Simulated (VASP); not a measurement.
# F (C2/m) in VASP: further runs

Aim: see how the results for F move with the level of theory and the settings. Levels: HSE06, PBE-based screened hybrid with 100 % exact exchange, PBE-based screened hybrid with 35 % exact exchange. Tasks: single point.

Program: VASP 6.6.1. These are calculated values, not measurements. Logs are shortened: lines on timing, memory, paths and dates and some standing lists are left out, and cuts for length are marked.

## Step 1: The cell of the first run

It takes space group C2/m (No. 12, monoclinic). Conventional cell: a = 5.202 Å, b = 2.983 Å, c = 7.091 Å, α = 90.00°, β = 107.20°, γ = 90.00°. F (site symmetry m) has 1 F at 1.40 Å within 1.9 Å. F (site symmetry m) has 1 F at 1.40 Å within 1.9 Å.

## Step 2: Single point, HSE06

POSCAR reads:

```
F
1.0
    2.6008784203     -1.4917119192     -0.0066657971
    2.6008784203      1.4917119192     -0.0066657971
   -2.0794375002      0.0000000000      6.7794622840
F
4
Direct
    0.5053995766      0.5053995766      0.4025797552
    0.0852977317      0.0852977317      0.0971240918
    0.4946004234      0.4946004234      0.5974202448
    0.9147022683      0.9147022683      0.9028759082
```

INCAR.step1 reads:

```
SYSTEM = F
ALGO     = Normal         ! electronic algorithm
EDIFF    = 1E-5           ! SCF threshold, eV
ENCUT    = 520            ! plane-wave cutoff, eV
GGA      = PE             ! functional
ISIF     = 2              ! what is computed and relaxed
ISMEAR   = 0              ! smearing method
LASPH    = .TRUE.         ! aspherical terms in the spheres
LCHARG   = .FALSE.        ! write CHGCAR
LREAL    = .FALSE.        ! projectors in reciprocal space
LWAVE    = .TRUE.         ! write WAVECAR
NBANDS   = 22             ! bands
NELM     = 60             ! most SCF steps
PREC     = Accurate       ! precision mode
SIGMA    = 0.01           ! smearing width, eV
```

INCAR.step2 reads:

```
SYSTEM = F
ALGO     = Normal         ! electronic algorithm
EDIFF    = 1E-7           ! SCF threshold, eV
ENCUT    = 520            ! plane-wave cutoff, eV
GGA      = PE             ! functional
HFSCREEN = 0.2079         ! screening, 1/A
ISIF     = 2              ! what is computed and relaxed
ISMEAR   = 0              ! smearing method
ISTART   = 1            
LASPH    = .TRUE.         ! aspherical terms in the spheres
LCHARG   = .FALSE.        ! write CHGCAR
LHFCALC  = .TRUE.         ! exact exchange
LREAL    = .FALSE.        ! projectors in reciprocal space
LWAVE    = .FALSE.        ! write WAVECAR
NBANDS   = 22             ! bands
NELM     = 60             ! most SCF steps
PREC     = Accurate       ! precision mode
PRECFOCK = Normal       
SIGMA    = 0.01           ! smearing width, eV
```

KPOINTS reads:

```
k-points
0
G
  4 4 2
  0 0 0
```

Potentials or basis: VASP PAW PBE potentials, release 64 (F).

The run is started by

```
> cat potpaw_PBE.64/F/POTCAR > POTCAR
> cp INCAR.step1 INCAR
> mpirun -np 1 vasp_std > vasp.out
> cp INCAR.step2 INCAR
> mpirun -np 1 vasp_std > vasp.out
```

OUTCAR:

```text
SYSTEM = F
   EDIFF = 1E-7
   ENCUT = 520
   GGA = PE
   HFSCREEN = 0.2079
   ISIF = 2
   ISMEAR = 0
   ISTART = 1
   LASPH = .TRUE.
   LHFCALC = .TRUE.
   LREAL = .FALSE.
   NELM = 60
   PREC = Accurate
   PRECFOCK = Normal

 ion  position               nearest neighbor table
   1  0.505  0.505  0.403-   3 1.40
   2  0.085  0.085  0.097-   4 1.40
   3  0.495  0.495  0.597-   1 1.40
   4  0.915  0.915  0.903-   2 1.40

  LATTYP: Found a base centered monoclinic cell.
 ALAT       =     5.2017739244
 B/A-ratio  =     0.5735396966
 C/A-ratio  =     1.3632279586
 COS(beta)  =    -0.2956910867

  Lattice vectors:

 A1 = (   2.6008784203,  -1.4917119192,  -0.0066657971)
 A2 = (   2.6008784203,   1.4917119192,  -0.0066657971)
 A3 = (  -2.0794375002,   0.0000000000,   6.7794622840)

Analysis of symmetry for initial positions (statically):
=====================================================================
 Subroutine PRICEL returns:
 Original cell was already a primitive cell.

 Routine SETGRP: Setting up the symmetry group for a
 base centered monoclinic supercell.

 Subroutine GETGRP returns: Found  4 space group operations
 (whereof  4 operations were pure point group operations)
 out of a pool of  4 trial point group operations.

The static configuration has the point symmetry C_2h.

Analysis of symmetry for dynamics (positions and initial velocities):
=====================================================================
 Subroutine PRICEL returns:
 Original cell was already a primitive cell.

 Routine SETGRP: Setting up the symmetry group for a
 base centered monoclinic supercell.

 Subroutine GETGRP returns: Found  4 space group operations
 (whereof  4 operations were pure point group operations)
 out of a pool of  4 trial point group operations.

The dynamic configuration has the point symmetry C_2h.

 Subroutine INISYM returns: Found  4 space group operations
 (whereof  4 operations are pure point group operations),
 and found     1 'primitive' translations

----------------------------------------------------------------------------------------

                                     Primitive cell

  volume of cell :      52.5640

  direct lattice vectors                    reciprocal lattice vectors
     2.600878420 -1.491711919 -0.006665797     0.192393985 -0.335185362  0.059012242
     2.600878420  1.491711919 -0.006665797     0.192393985  0.335185362  0.059012242
    -2.079437500  0.000000000  6.779462284     0.000378337  0.000000000  0.147620369

  length of vectors
     2.998302426  2.998302426  7.091203648     0.390956669  0.390956669  0.147620854

  position of ions in fractional coordinates (direct lattice)
     0.505399577  0.505399577  0.402579755
     0.085297732  0.085297732  0.097124092
     0.494600423  0.494600423  0.597420245
     0.914702268  0.914702268  0.902875908

  ion indices of the primitive-cell ions
   primitive index   ion index
                 1           1
                 2           2
                 3           3
                 4           4

----------------------------------------------------------------------------------------

 KPOINTS: k-points

Automatic generation of k-mesh.
 Grid dimensions read from file:
 generate k-points for:    4    4    2

 Generating k-lattice:

  Cartesian coordinates                     Fractional coordinates (reciprocal lattice)
     0.048098496 -0.083796341  0.014753060     0.250000000  0.000000000 -0.000000000
     0.048098496  0.083796341  0.014753060     0.000000000  0.250000000 -0.000000000
     0.000189168  0.000000000  0.073810185     0.000000000  0.000000000  0.500000000

  Length of vectors
     0.097739167  0.097739167  0.073810427

  Shift w.r.t. Gamma in fractional coordinates (k-lattice)
     0.000000000  0.000000000  0.000000000

 Subroutine IBZKPT returns following result:
 ===========================================

 Found     14 irreducible k-points:

 Following reciprocal coordinates:
            Coordinates               Weight
  0.000000  0.000000  0.000000      1.000000
  0.250000  0.000000  0.000000      4.000000
  0.500000  0.000000  0.000000      2.000000
  0.250000  0.250000  0.000000      2.000000
  0.500000  0.250000  0.000000      4.000000
 -0.250000  0.250000  0.000000      2.000000
  0.500000  0.500000  0.000000      1.000000
  0.000000  0.000000  0.500000      1.000000
  0.250000  0.000000  0.500000      4.000000
  0.500000 -0.000000  0.500000      2.000000
  0.250000  0.250000  0.500000      2.000000
  0.500000  0.250000  0.500000      4.000000
 -0.250000  0.250000  0.500000      2.000000
  0.500000  0.500000  0.500000      1.000000
   k-points           NKPTS =     14   k-points in BZ     NKDIM =     32   number of bands    NBANDS=     22
   number of dos      NEDOS =    301   number of ions     NIONS =      4
   total plane-waves  NPLWV =  31104
   dimension x,y,z NGX =    24 NGY =   24 NGZ =   54
   dimension x,y,z NGXF=    48 NGYF=   48 NGZF=  108
[... 35 lines left out ...]
  Fermi-wavevector in a.u.,A,eV,Ry     =   1.327083  2.507822 23.961874  1.761148
  Thomas-Fermi vector in A             =   2.456421
   LORBIT       =      0    0 simple, 1 ext, 2 COOP (PROOUT), +10 PAW based schemes
   GGA     = PE    functional components
   LHFCALC =     T    Hartree Fock is set to
   PRECFOCK=normal    Normal, Fast or Accurate (Low or Medium for compatibility)
   ENCUT4O =  -1.0   cutoff for four orbital integrals eV
   NKREDX  =     1    reduce k-point grid by
   NKREDY  =     1    reduce k-point grid by
   NKREDZ  =     1    reduce k-point grid by
   AEXX    =    0.2500 exact exchange contribution
   HFSCREEN=    0.2079 screening length (either q_TF or 0.3 A-1)
   HFSCREENC=   0.2079 screening length for correlation (either q_TF or 0.3 A-1)
   ENCUTFOCK=  -1.0 apply spherical cutoff to Coloumb kernel
   IVDW    =     0    specifies the selected vdW correction
   LEPSILON=     F    determine dielectric tensor
   LRPA    =     F    only Hartree local field effects (RPA)
 non-spin polarized calculation
 Gauss-broadening in eV      SIGMA  =   0.01
  energy-cutoff  :      520.00
  volume of cell :       52.56
 maximum number of plane-waves:      1444
 NGX is ok and might be reduce to    24

 number of electron      28.0000001 magnetization

 Free energy of the ion-electron system (eV)
  ---------------------------------------------------
  ext. energy  EPLUGINS =         0.00000000
  ---------------------------------------------------
  free energy    TOTEN  =       -12.90007770 eV

  energy without entropy =      -12.90007770  energy(sigma->0) =      -12.90007770

 E-fermi :  -5.8628     XC(G=0):  -7.0224

 val. band max:       -6.0090168960   @ k =   0.5000   0.5000   0.0000
 cond. band min:      -0.2037023399   @ k =   0.0000   0.0000   0.0000
 fundamental gap:      5.8053145561
 Fermi energy:        -5.8627601192

 k-point     1 :       0.0000    0.0000    0.0000
  band No.  band energies     occupation
      1     -32.9804      2.00000
      2     -32.7897      2.00000
      3     -26.2285      2.00000
      4     -25.6831      2.00000
      5     -12.4008      2.00000
      6     -11.1465      2.00000
[... 14 lines left out ...]
     21      16.8986      0.00000
     22      20.8094      0.00000

 k-point     2 :       0.2500    0.0000    0.0000
  band No.  band energies     occupation
      1     -32.8585      2.00000
      2     -32.7163      2.00000
      3     -26.0823      2.00000
      4     -25.6987      2.00000
      5     -12.2287      2.00000
      6     -11.3080      2.00000
[... 14 lines left out ...]
     21      16.0784      0.00000
     22      17.1568      0.00000

 k-point     3 :       0.5000    0.0000    0.0000
  band No.  band energies     occupation
      1     -32.7195      2.00000
      2     -32.6556      2.00000
      3     -25.8410      2.00000
      4     -25.8088      2.00000
      5     -11.8070      2.00000
      6     -11.8027      2.00000
[... 14 lines left out ...]
     21      14.3680      0.00000
     22      14.9603      0.00000
[... 226 lines left out ...]
 k-point    13 :      -0.2500    0.2500    0.5000
  band No.  band energies     occupation
      1     -32.7199      2.00000
      2     -32.6560      2.00000
      3     -25.8410      2.00000
      4     -25.8086      2.00000
      5     -11.7373      2.00000
      6     -11.7269      2.00000
[... 14 lines left out ...]
     21      14.7797      0.00000
     22      15.0117      0.00000

 k-point    14 :       0.5000    0.5000    0.5000
  band No.  band energies     occupation
      1     -32.7036      2.00000
      2     -32.6387      2.00000
      3     -25.8856      2.00000
      4     -25.8575      2.00000
      5     -11.9121      2.00000
      6     -11.9082      2.00000
[... 14 lines left out ...]
     21      13.7489      0.00000
     22      14.2382      0.00000

------------------------ aborting loop because EDIFF is reached ----------------------------------------

  FORCE on cell =-STRESS in cart. coord.  units (eV):
  Direction    XX          YY          ZZ          XY          YZ          ZX
  --------------------------------------------------------------------------------------
  -------------------------------------------------------------------------------------
  Total        0.5953551      0.6707704     -0.4151225      0.0000000      0.0000000      0.0199176
  in kB       18.1467118     20.4454068    -12.6531341      0.0000000      0.0000000      0.6070985
  external PRESSURE =       8.6463282 kB  Pullay stress =       0.0000000 kB

 VOLUME and BASIS-vectors are now :
 -----------------------------------------------------------------------------
  energy-cutoff  :      520.00
  volume of cell :       52.56
      direct lattice vectors                 reciprocal lattice vectors
     2.600878420 -1.491711919 -0.006665797     0.192393985 -0.335185362  0.059012242
     2.600878420  1.491711919 -0.006665797     0.192393985  0.335185362  0.059012242
    -2.079437500  0.000000000  6.779462284     0.000378337  0.000000000  0.147620369

 POSITION                                       TOTAL-FORCE (eV/Angst)
 -----------------------------------------------------------------------------------
      1.79183      0.00000      2.72254        -0.149101      0.000000      0.452544
      0.24173      0.00000      0.65731        -0.181630      0.000000     -0.472154
      1.33049      0.00000      4.04359         0.149101      0.000000     -0.452544
      2.88058      0.00000      6.10882         0.181630      0.000000      0.472154
 -----------------------------------------------------------------------------------
    total drift:                               -0.000000     -0.000000      0.000000

  FREE ENERGIE OF THE ION-ELECTRON SYSTEM (eV)
  ---------------------------------------------------
  free  energy   TOTEN  =       -12.9000776952 eV

  energy  without entropy=      -12.9000776952  energy(sigma->0) =      -12.90007770
```

Run time: 21 min. Hardware: 1 thread of Intel Xeon Platinum 8259CL at 2.50GHz (Skylake/Cascade Lake), shared host; peak memory 0.27 GiB.

Results:

```
Free energy            : -12.9001 eV
Pressure               : 0.9 GPa
Largest force          : 0.506 eV/Å
Band gap on the k mesh : 5.81 eV (least direct gap 5.87 eV)
```

Forces on the atoms (eV/Å):
```
F   -0.149  0.000  0.453
F   -0.182  0.000 -0.472
F    0.149  0.000 -0.453
F    0.182  0.000  0.472
```

Stress tensor (GPa, compression positive):
```
 1.81  0.00  0.06
 0.00  2.04  0.00
 0.06  0.00 -1.27
```

Caveat: the k points lie up to 0.61 Å⁻¹ apart; this functional lacks dispersion, which holds the molecules together, so the pressure and a relaxed volume are unreliable; the PAW data sets were made with another functional, which shifts forces and pressure a little. A k mesh can miss the band edges.

## Step 3: Single point, PBE-based screened hybrid with 100 % exact exchange

POSCAR is that of step 2.

INCAR.step1 reads:

```
SYSTEM = F
PREC     = Accurate       ! precision mode
ENCUT    = 520            ! plane-wave cutoff, eV
EDIFF    = 1E-5           ! SCF threshold, eV
ISMEAR   = 0              ! smearing method
SIGMA    = 0.01           ! smearing width, eV
LREAL    = .False.        ! projectors in reciprocal space
LASPH    = .True.         ! aspherical terms in the spheres
NELM     = 100            ! most SCF steps
ALGO     = Normal         ! electronic algorithm
ISIF     = 2              ! what is computed and relaxed
LWAVE    = .True.         ! write WAVECAR
NBANDS   = 22             ! bands
GGA      = PE             ! functional
```

INCAR.step2 reads:

```
SYSTEM = F
PREC     = Accurate       ! precision mode
ENCUT    = 520            ! plane-wave cutoff, eV
EDIFF    = 1E-6           ! SCF threshold, eV
ISMEAR   = 0              ! smearing method
SIGMA    = 0.01           ! smearing width, eV
LREAL    = .False.        ! projectors in reciprocal space
LASPH    = .True.         ! aspherical terms in the spheres
NELM     = 100            ! most SCF steps
ALGO     = Normal         ! electronic algorithm
ISIF     = 2              ! what is computed and relaxed
LWAVE    = .False.        ! write WAVECAR
LCHARG   = .True.         ! write CHGCAR
GGA      = PE             ! functional
LHFCALC  = .True.         ! exact exchange
AEXX     = 1.0            ! exact-exchange fraction
HFSCREEN = 0.1            ! screening, 1/A
PRECFOCK = Normal       
LELF     = .True.         ! ELF
LVHAR    = .True.       
NBANDS   = 22             ! bands
ISTART   = 1            
ALDAC    = 1.0          
AGGAC    = 1.0
```

KPOINTS reads:

```
Automatic mesh
0
Gamma
  4 4 2
  0 0 0
```

Potentials or basis: VASP PAW PBE potentials, release 64 (F).

The run is started by

```
> cat potpaw_PBE.64/F/POTCAR > POTCAR
> cp INCAR.step1 INCAR
> mpirun -np 1 vasp_std > vasp.out
> cp INCAR.step2 INCAR
> mpirun -np 1 vasp_std > vasp.out
```

Run time: 22 min. Hardware: 1 thread of Intel Xeon Platinum 8259CL at 2.50GHz (Skylake/Cascade Lake), shared host; peak memory 0.27 GiB.

The run converged. Its results:

```yaml
Free_energy: -34.1175 eV
Pressure: -10.9 GPa
Largest_force: 4.270 eV/Å
Band_gap_on_the_k_mesh: 17.17 eV (least direct gap 17.24 eV)
```

Forces on the atoms (eV/Å):
```
F   -1.359  0.000  3.991
F   -1.467  0.000 -4.011
F    1.359  0.000 -3.991
F    1.467  0.000  4.011
```

Stress tensor (GPa, compression positive):
```
 -3.03   0.00  -0.09
  0.00   0.92   0.00
 -0.09   0.00 -30.61
```

Levels at points of the mesh, in eV from the valence-band top:
```tsv
k point	band 12	band 13	band 14	band 15	band 16	band 17
(0.00, 0.00, 0.00)	-0.22	-0.21	-0.06	17.17	19.90	21.85
(0.50, 0.00, 0.00)	-0.83	-0.42	-0.40	18.80	18.84	27.00
(0.50, 0.50, 0.00)	-0.46	-0.44	0.00	18.53	18.83	26.70
(0.00, 0.00, 0.50)	-0.35	-0.14	-0.13	18.26	18.29	23.33
(0.50, 0.00, 0.50)	-0.66	-0.45	-0.19	18.33	19.30	27.23
(0.50, 0.50, 0.50)	-0.70	-0.22	-0.21	18.69	18.71	26.85
```

Caveat: the k points lie up to 0.61 Å⁻¹ apart; this functional lacks dispersion, which holds the molecules together, so the pressure and a relaxed volume are unreliable; the PAW data sets were made with another functional, which shifts forces and pressure a little.

## Step 4: Single point, PBE-based screened hybrid with 35 % exact exchange

POSCAR is that of step 3.

INCAR.step1 reads:

```
SYSTEM = F
PREC = Accurate ; ENCUT = 520
EDIFF = 1E-5 ; ISMEAR = 0
SIGMA = 0.01 ; LREAL = .False.
LASPH = .True. ; NELM = 80
ALGO = Normal ; ISIF = 2
LWAVE = .True. ; LCHARG = .False.
NBANDS = 22 ; GGA = PE
```

INCAR.step2 reads:

```
SYSTEM = F
PREC = Accurate ; ENCUT = 520
EDIFF = 1E-6 ; ISMEAR = 0
SIGMA = 0.01 ; LREAL = .False.
LASPH = .True. ; NELM = 80
ALGO = Normal ; ISIF = 2
LWAVE = .False. ; LCHARG = .False.
GGA = PE ; LHFCALC = .True.
AEXX = 0.35 ; HFSCREEN = 0.2078
PRECFOCK = Normal ; NBANDS = 22
ISTART = 1
```

KPOINTS is that of step 3.

The run is started by

```
> cat potpaw_PBE.64/F/POTCAR > POTCAR
> cp INCAR.step1 INCAR
> mpirun -np 1 vasp_std > vasp.out
> cp INCAR.step2 INCAR
> mpirun -np 1 vasp_std > vasp.out
```

It took 17 min on 1 thread of Intel Xeon Platinum 8259CL at 2.50GHz (Skylake/Cascade Lake), shared host; peak memory 0.27 GiB.

It converged, with:

```yaml
Free_energy: -15.2589 eV
Pressure: -0.7 GPa
Largest_force: 1.047 eV/Å
Band_gap_on_the_k_mesh: 7.10 eV (least direct gap 7.16 eV)
```

Forces on the atoms (eV/Å):
```
F   -0.320  0.000  0.958
F   -0.366  0.000 -0.981
F    0.320  0.000 -0.958
F    0.366  0.000  0.981
```

Stress tensor (GPa, compression positive):
```
 1.17  0.00  0.05
 0.00  1.91  0.00
 0.05  0.00 -5.30
```

Levels at points of the mesh, in eV from the valence-band top:
```tsv
k point	band 12	band 13	band 14	band 15	band 16	band 17
(0.00, 0.00, 0.00)	-0.24	-0.20	-0.06	7.10	8.82	13.36
(0.50, 0.00, 0.00)	-0.83	-0.41	-0.37	8.13	8.17	18.45
(0.50, 0.50, 0.00)	-0.52	-0.42	0.00	7.97	8.15	18.23
(0.00, 0.00, 0.50)	-0.34	-0.14	-0.12	7.90	7.92	14.35
(0.50, 0.00, 0.50)	-0.65	-0.49	-0.18	7.80	8.46	18.70
(0.50, 0.50, 0.50)	-0.71	-0.22	-0.19	8.08	8.10	18.27
```

Caveat: the k points lie up to 0.61 Å⁻¹ apart; this functional lacks dispersion, which holds the molecules together, so the pressure and a relaxed volume are unreliable; the PAW data sets were made with another functional, which shifts forces and pressure a little. A k mesh can miss the band edges.

## Step 5: Summary

| level | share of exact exchange | screening parameter | gap on the mesh (eV) | pressure (GPa) | largest force (eV/Å) |
| --- | --- | --- | --- | --- | --- |
| HSE06 | 0.25 | 0.2079 1/Å | 5.81 | 0.9 | 0.51 |
| PBE-based screened hybrid with 100 % exact exchange | 1 | 0.1 1/Å | 17.17 | -10.9 | 4.27 |
| PBE-based screened hybrid with 35 % exact exchange | 0.35 | 0.2078 1/Å | 7.10 | -0.7 | 1.05 |

Alike in all rows: task single point; potentials or basis VASP PAW PBE potentials, release 64 (F); no spin polarisation; cell as given; k mesh 4 × 4 × 2; cutoff (eV) 520; smearing gaussian 0.01 eV.

Caveats: all runs use coarse meshes; this functional lacks dispersion, which holds the molecules together, so the pressure and a relaxed volume are unreliable; the PAW data sets were made with another functional, which shifts forces and pressure a little.

Absolute energies hang on the potentials; compare differences alone.
